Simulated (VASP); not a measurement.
# Sr2ReNiC6 (I4/m) in VASP: notebook, part 2 of 2

VASP 6.6.1.

## Step 3: Single point, r2SCAN

POSCAR reads:

```
Sr2ReNiC6
1.0
    0.0000000000      5.5677110000      0.0000000000
    5.5677110000      0.0000000000      0.0000000000
    2.7838560000      2.7838560000     -3.9750220000
Re Ni C Sr
1 1 6 2
Direct
    0.5000000000      0.5000000000      0.0000000000
    0.0000000000      0.0000000000      0.0000000000
    0.2277000000      0.2861000000      0.0000000000
    0.2861000000      0.7723000000      0.0000000000
    0.7723000000      0.7139000000      0.0000000000
    0.7139000000      0.2277000000      0.0000000000
    0.2571000000      0.2571000000      0.4858000000
    0.7429000000      0.7429000000      0.5142000000
    0.7500000000      0.2500000000      0.5000000000
    0.2500000000      0.7500000000      0.5000000000
```

INCAR.step1 reads:

```
PREC     = Accurate       # precision mode
ENCUT    = 520            # plane-wave cutoff, eV
ISMEAR   = -1             # smearing method
SIGMA    = 0.05           # smearing width, eV
LREAL    = F              # projectors in reciprocal space
LASPH    = T              # aspherical terms in the spheres
NELM     = 60             # most SCF steps
NBANDS   = 42             # bands
GGA      = PE             # functional
ALGO     = Normal         # electronic algorithm
EDIFF    = 1E-4           # SCF threshold, eV
LWAVE    = T              # write WAVECAR
LCHARG   = F              # write CHGCAR
```

INCAR.step2 reads:

```
PREC     = Accurate       # precision mode
ENCUT    = 520            # plane-wave cutoff, eV
EDIFF    = 1E-6           # SCF threshold, eV
ISMEAR   = -1             # smearing method
SIGMA    = 0.05           # smearing width, eV
LREAL    = F              # projectors in reciprocal space
LASPH    = T              # aspherical terms in the spheres
NELM     = 60             # most SCF steps
ALGO     = Normal         # electronic algorithm
ISIF     = 2              # what is computed and relaxed
LWAVE    = F              # write WAVECAR
LCHARG   = F              # write CHGCAR
METAGGA  = R2SCAN         # meta-GGA
LMIXTAU  = T            
NBANDS   = 42             # bands
ISTART   = 1
```

KPOINTS reads:

```
regular mesh
0
Gamma
  5 5 5
```

Potentials or basis: VASP PAW PBE potentials, release 64 (Re, Ni, C, Sr_sv).

Started as:

```
> cat potpaw_PBE.64/Re/POTCAR potpaw_PBE.64/Ni/POTCAR potpaw_PBE.64/C/POTCAR potpaw_PBE.64/Sr_sv/POTCAR > POTCAR
> cp INCAR.step1 INCAR
> mpirun -np 1 vasp_std > vasp.out
> cp INCAR.step2 INCAR
> mpirun -np 1 vasp_std > vasp.out
```

OUTCAR:

```text
PREC = Accurate
   ENCUT = 520
   EDIFF = 1E-6
   ISMEAR = -1
   LREAL = F
   LASPH = T
   NELM = 60
   ISIF = 2
   METAGGA = R2SCAN
   ISTART = 1

 ion  position               nearest neighbor table
   1  0.500  0.500  0.000-   3 1.93   4 1.93   5 1.93   6 1.93   7 1.93   8 1.93  10 3.42   9 3.42
                            10 3.42   9 3.42   9 3.42  10 3.42   9 3.42  10 3.42
   2  0.000  0.000  0.000-   3 2.04   4 2.04   5 2.04   6 2.04   8 2.04   7 2.04   9 3.42  10 3.42
                             9 3.42  10 3.42   9 3.42  10 3.42  10 3.42   9 3.42
   3  0.228  0.286  0.000-   1 1.93   2 2.04   9 2.64  10 2.64  10 2.96   9 2.96
   4  0.286  0.772  0.000-   1 1.93   2 2.04   9 2.64  10 2.64   9 2.96  10 2.96
   5  0.772  0.714  0.000-   1 1.93   2 2.04  10 2.64   9 2.64   9 2.96  10 2.96
   6  0.714  0.228  0.000-   1 1.93   2 2.04  10 2.64   9 2.64  10 2.96   9 2.96
   7  0.257  0.257  0.486-   1 1.93   2 2.04  10 2.78   9 2.78   9 2.78  10 2.78
   8  0.743  0.743  0.514-   1 1.93   2 2.04  10 2.78   9 2.78  10 2.78   9 2.78
   9  0.750  0.250  0.500-   4 2.64   3 2.64   5 2.64   6 2.64   7 2.78   8 2.78   8 2.78   7 2.78
                             4 2.96   5 2.96   3 2.96   6 2.96   2 3.42   1 3.42   2 3.42   1 3.42
  10  0.250  0.750  0.500-   6 2.64   5 2.64   3 2.64   4 2.64   7 2.78   8 2.78   8 2.78   7 2.78
                             6 2.96   3 2.96   5 2.96   4 2.96   2 3.42   1 3.42   2 3.42   1 3.42

  LATTYP: Found a body centered tetragonal cell.
 ALAT       =     5.5677110000
 C/A-ratio  =     1.4278837389

  Lattice vectors:

 A1 = (  -2.7838560000,   2.7838550000,   3.9750220000)
 A2 = (   2.7838550000,  -2.7838560000,   3.9750220000)
 A3 = (   2.7838560000,   2.7838560000,  -3.9750220000)

Analysis of symmetry for initial positions (statically):
=====================================================================
 Subroutine PRICEL returns:
 Original cell was already a primitive cell.

 Routine SETGRP: Setting up the symmetry group for a
 body centered tetragonal supercell.

 Subroutine GETGRP returns: Found  8 space group operations
 (whereof  8 operations were pure point group operations)
 out of a pool of 16 trial point group operations.

The static configuration has the point symmetry C_4h.

Analysis of symmetry for dynamics (positions and initial velocities):
=====================================================================
 Subroutine PRICEL returns:
 Original cell was already a primitive cell.

 Routine SETGRP: Setting up the symmetry group for a
 body centered tetragonal supercell.

 Subroutine GETGRP returns: Found  8 space group operations
 (whereof  8 operations were pure point group operations)
 out of a pool of 16 trial point group operations.

The dynamic configuration has the point symmetry C_4h.

 Subroutine INISYM returns: Found  8 space group operations
 (whereof  8 operations are pure point group operations),
 and found     1 'primitive' translations

----------------------------------------------------------------------------------------

                                     Primitive cell

  volume of cell :     123.2233

  direct lattice vectors                    reciprocal lattice vectors
     0.000000000  5.567711000  0.000000000     0.000000000  0.179607023  0.125785490
[... 60 lines left out ...]
  0.200000  0.000000  0.000000      8.000000
  0.400000  0.000000  0.000000      8.000000
  0.200000  0.200000  0.000000      8.000000
  0.400000  0.200000  0.000000      8.000000
 -0.200000 -0.400000 -0.000000      8.000000
[... 13 lines left out ...]
  0.000000  0.000000  0.400000      2.000000
 -0.200000  0.000000  0.400000      4.000000
   k-points           NKPTS =     21   k-points in BZ     NKDIM =     21   number of bands    NBANDS=     42
   number of dos      NEDOS =    301   number of ions     NIONS =     10
   total plane-waves  NPLWV =  74088
   dimension x,y,z NGX =    42 NGY =   42 NGZ =   42
   dimension x,y,z NGXF=    84 NGYF=   84 NGZF=   84
   ions per type =               1   1   6   2
   NGX,Y,Z   is equivalent  to a cutoff of  12.54, 12.54, 12.48 a.u.
   NGXF,Y,Z  is equivalent  to a cutoff of  25.08, 25.08, 24.96 a.u.
 SYSTEM =  unknown system
   PREC   = accura    normal or accurate (medium, high low for compatibility)
   ISTART =      1    job   : 0-new  1-cont  2-samecut
   ICHARG =      0    charge: 1-file 2-atom 10-const
   ISPIN  =      1    spin polarized calculation?
   LNONCOLLINEAR =      F non collinear calculations
   LSORBIT =      F    spin-orbit coupling
   LASPH  =      T    aspherical Exc in radial PAW
   ENCUT  =  520.0 eV  38.22 Ry    6.18 a.u.  10.35 10.35 10.40*2*pi/ulx,y,z
   NELM   =     60;   NELMIN=  2; NELMDL=  0     # of ELM steps
   EDIFF  = 0.1E-05   stopping-criterion for ELM
   LREAL  =      F    real-space projection
[... 7 lines left out ...]
   TEBEG  =    0.0;   TEEND  =   0.0 temperature during run
   PSTRESS=    0.0 pullay stress
   NELECT =      61.0000    total number of electrons
   NUPDOWN=      -1.0000    fix difference up-down
   EMIN   =  10.00;   EMAX   =-10.00  energy-range for DOS
   EFERMI =   0.00;   METHOD = LEGACY
   ISMEAR =    -1;   SIGMA  =   0.05  broadening in eV -4-tet -1-fermi 0-gaus
   EFERMI_NEDOS =   21; number of points for ismear=-14 and -15
   IALGO  =     38    algorithm
   IMIX   =      4    mixing-type and parameters
     AMIX     =   0.40;   BMIX     =  1.00
     AMIX_MAG =   1.60;   BMIX_MAG =  1.00
  volume/ion in A,a.u.               =      12.32        83.16
  Fermi-wavevector in a.u.,A,eV,Ry     =   1.295052  2.447293 22.819136  1.677159
  Thomas-Fermi vector in A             =   2.426596
   LORBIT       =      0    0 simple, 1 ext, 2 COOP (PROOUT), +10 PAW based schemes
   METAGGA = R2SCAN    functional components
   LHFCALC =     F    Hartree Fock is set to
   AEXX    =    0.0000 exact exchange contribution
   IVDW    =     0    specifies the selected vdW correction
   LEPSILON=     F    determine dielectric tensor
   LRPA    =     F    only Hartree local field effects (RPA)
 non-spin polarized calculation
  energy-cutoff  :      520.00
  volume of cell :      123.22
 maximum number of plane-waves:      3338
 NGX is ok and might be reduce to    42

 number of electron      61.0000001 magnetization

 Free energy of the ion-electron system (eV)
  ---------------------------------------------------
  ext. energy  EPLUGINS =         0.00000000
  ---------------------------------------------------
  free energy    TOTEN  =      -139.83617099 eV

  energy without entropy =     -139.76108832  energy(sigma->0) =     -139.79862966

 E-fermi :   5.3757     XC(G=0): -12.2172

 val. band max:        5.3717678942   @ k =   0.4000   0.4000   0.0000
 cond. band min:       5.3764041026   @ k =   0.0000   0.0000   0.4000
 fundamental gap:      0.0046362084
 Fermi energy:         5.3756561822

 k-point     1 :       0.0000    0.0000    0.0000
  band No.  band energies     occupation
      1     -29.6786      2.00000
      2     -29.6199      2.00000
      3     -11.5122      2.00000
      4     -11.4638      2.00000
      5     -11.4638      2.00000
      6     -11.1999      2.00000
[... 934 lines left out ...]
     41      12.4097      0.00000
     42      12.7347      0.00000

------------------------ aborting loop because EDIFF is reached ----------------------------------------

  FORCE on cell =-STRESS in cart. coord.  units (eV):
  Direction    XX          YY          ZZ          XY          YZ          ZX
  --------------------------------------------------------------------------------------
  -------------------------------------------------------------------------------------
  Total       11.5542159     11.5542159     12.4088072     -0.0000014     -0.0000016     -0.0000016
  in kB      150.2305142    150.2305142    161.3421035     -0.0000187     -0.0000203     -0.0000203
  external PRESSURE =     153.9343773 kB  Pullay stress =       0.0000000 kB

 VOLUME and BASIS-vectors are now :
 -----------------------------------------------------------------------------
  energy-cutoff  :      520.00
  volume of cell :      123.22
      direct lattice vectors                 reciprocal lattice vectors
     0.000000000  5.567711000  0.000000000     0.000000000  0.179607023  0.125785490
     5.567711000  0.000000000  0.000000000     0.179607023  0.000000000  0.125785490
     2.783856000  2.783856000 -3.975022000     0.000000000  0.000000000 -0.251570935

 POSITION                                       TOTAL-FORCE (eV/Angst)
 -----------------------------------------------------------------------------------
      2.78386      2.78386      0.00000        -0.000000     -0.000000      0.000000
      0.00000      0.00000      0.00000        -0.000000     -0.000000      0.000000
      1.59292      1.26777      0.00000        -2.438558     -1.999077     -0.000000
      4.29994      1.59292      0.00000         1.999077     -2.438558      0.000000
      3.97479      4.29994      0.00000         2.438558      1.999077      0.000000
      1.26777      3.97479      0.00000        -1.999077      2.438558     -0.000000
      2.78386      2.78386     -1.93107         0.000000      0.000000     -3.142675
      5.56771      5.56771     -2.04396        -0.000000     -0.000000      3.142675
      2.78386      5.56771     -1.98751        -0.000000     -0.000000      0.000000
      5.56771      2.78386     -1.98751        -0.000000     -0.000000     -0.000000
 -----------------------------------------------------------------------------------
    total drift:                                0.000000      0.000000      0.000000

  FREE ENERGIE OF THE ION-ELECTRON SYSTEM (eV)
  ---------------------------------------------------
  free  energy   TOTEN  =      -139.8361709925 eV

  energy  without entropy=     -139.7610883214  energy(sigma->0) =     -139.79862966
```

It took 8 min on 1 thread of Intel Xeon Platinum 8488C (Sapphire Rapids), shared host; peak memory 0.35 GiB.

What came out:

| Property | Result |
| --- | --- |
| Free energy | -139.8362 eV |
| Pressure | 15.4 GPa |
| Largest force | 3.153 eV/Å |
| Band gap on the k mesh | zero (an odd number of electrons rules out a gap without spin polarisation) |

Forces on the atoms (eV/Å):
```
Re   0.000  0.000  0.000
Ni   0.000  0.000  0.000
C   -2.439 -1.999  0.000
C    1.999 -2.439  0.000
C    2.439  1.999  0.000
C   -1.999  2.439  0.000
C    0.000  0.000 -3.143
C    0.000  0.000  3.143
Sr   0.000  0.000  0.000
Sr   0.000  0.000  0.000
```

Stress tensor (GPa, compression positive):
```
15.02  0.00  0.00
 0.00 15.02  0.00
 0.00  0.00 16.13
```

Caveat: the cell stands under pressure; the PAW data sets were made with another functional, which shifts forces and pressure a little; spin-orbit coupling is left out, which moves the levels of the heavy elements; an odd number of electrons without spin polarisation forces a metal; a magnetic or distorted state may lie lower.
